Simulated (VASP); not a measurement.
Input of a VASP 6.6.1 run:

Contents of INCAR:

```
PREC     = Accurate       # precision mode
ENCUT    = 520            # plane-wave cutoff, eV
EDIFF    = 1E-6           # SCF threshold, eV
ISMEAR   = -1             # smearing method
SIGMA    = 0.1            # smearing width, eV
LREAL    = False          # projectors in reciprocal space
LASPH    = True           # aspherical terms in the spheres
NELM     = 100            # most SCF steps
ALGO     = Normal         # electronic algorithm
ISIF     = 2              # what is computed and relaxed
LWAVE    = False          # write WAVECAR
LCHARG   = False          # write CHGCAR
GGA      = PE             # functional
NBANDS   = 24             # bands
```

Contents of KPOINTS:

```
regular mesh
0
Gamma
  17 17 5
```

File POSCAR:

```
Fe
1.0
    2.5453869589      0.0000000000      0.0000000000
   -1.2726934795      2.2043697688      0.0000000000
    0.0000000000      0.0000000000      8.1931231552
Fe
4
Direct
    1.0000000000      1.0000000000      0.0000000000
    0.0000000000      0.0000000000      0.5000000000
    0.3333333333      0.6666666667      0.2500000000
    0.6666666667      0.3333333333      0.7500000000
```

Potentials or basis: VASP PAW PBE potentials, release 64 (Fe).

Launch:

```bash
$ cat potpaw_PBE.64/Fe/POTCAR > POTCAR
$ mpirun -np 1 vasp_std > vasp.out
```

(1) Predict the pressure.

(2) Predict the band gap on the k mesh.

## Answers

(1) -25.0 GPa.

(2) zero (band 16 reaches 6.37 eV, above the bottom of band 17 at 4.93 eV).

Caveat: the run has no spin polarisation.

Run time: the PBE single point behind this (4 atoms in its input) took 55 s on one MPI rank of Intel Xeon 6975P-C (Granite Rapids). The host was shared with other jobs, which can slow a run.
